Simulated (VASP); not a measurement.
Input of a VASP 6.6.1 run:

File INCAR:

```
SYSTEM = Zr2F
  ALGO = Normal
  EDIFF = 1E-6
  ENCUT = 600
  GGA = PE
  GGA_COMPAT = .FALSE.
  ISIF = 2
  ISMEAR = 0
  LASPH = .TRUE.
  LCHARG = .FALSE.
  LREAL = .FALSE.
  LWAVE = .FALSE.
  NBANDS = 22
  NELM = 120
  PREC = Accurate
  SIGMA = 0.2
```

The input KPOINTS:

```
k-points
0
G
  7 7 4
  0 0 0
```

Contents of POSCAR:

```
Zr2F
1.0
    3.3397079874      0.0000000000      0.0000000000
   -1.6698539937      2.8922719583      0.0000000000
    0.0000000000      0.0000000000      5.4456565404
Zr F
2 1
Direct
    0.6666666667      0.3333333333      0.7251519036
    0.3333333333      0.6666666667      0.2748480964
    0.0000000000      0.0000000000      0.0000000000
```

Potentials or basis: VASP PAW PBE potentials, release 64 (Zr_sv, F).

The run is started by

```console
$ cat potpaw_PBE.64/Zr_sv/POTCAR potpaw_PBE.64/F/POTCAR > POTCAR
$ mpirun -np 1 vasp_std > vasp.out
```

(1) Estimate the band gap on the k mesh.

(2) What does it give for the largest force?

(3) What does it give for the pressure?

Answers

(1) zero (an odd number of electrons rules out a gap without spin polarisation).

(2) 0.049 eV/Å.

(3) 0.5 GPa.

The PBE single point behind this (3 atoms in its input) took 32 s of wall time on one MPI rank of Intel Xeon 8481C. The host was shared, so the time is rough.
